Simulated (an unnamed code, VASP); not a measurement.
# Two plane-wave programs on As

```
As
1.0
     3.61939    0.00000    0.00000
    -1.80969    3.13448    0.00000
     0.00000    0.00000    9.50037
As
4
Direct
  0.33333 0.66667 0.42764
  0.33333 0.66667 0.07236
  0.66667 0.33333 0.92764
  0.66667 0.33333 0.57236
```

Alike in both runs: functional PBE; dispersion D3(BJ); k mesh 6 × 6 × 2; occupations gaussian, width 0.1 eV; no spin polarisation.

The unnamed code relaxed the structure, and its values are those at the end. VASP's run is a single point on that final structure, the one shown.

|  | VASP | unnamed code |
| --- | --- | --- |
| version | VASP 6.6.1 | unnamed code |
| potentials or method | VASP PAW PBE potentials, release 64 (As_d) | scalar-relativistic, plane waves, PAW |
| plane-wave cutoff (eV) | 510 | 420 |
| valence electrons in the cell | 60 | 60 |

The unnamed code gave:

- gap on the k mesh at the Fermi level (eV): none
- pressure (GPa): -0.4
- rms of the force components (eV/Å): 0.020

Q: Estimate VASP's values.

A: gap on the k mesh at the Fermi level (eV): none; pressure (GPa): -0.3; rms of the force components (eV/Å): 0.007.

A gap of «none» marks a metal or a gap that the smearing closes.

Time and hardware:

- unnamed code: 92 s of wall time on 1 thread of an Arm Neoverse V2, started by `dft run input.yaml --threads 1 --pin off --max-ram 2560MiB --backend cpu --events-out ev --progress --plain --runs-dir out`.

Each time is that of a single run on a shared host, so it is rough. The unnamed code's time covers its whole relaxation, of 19 steps. The unnamed code was a development build.
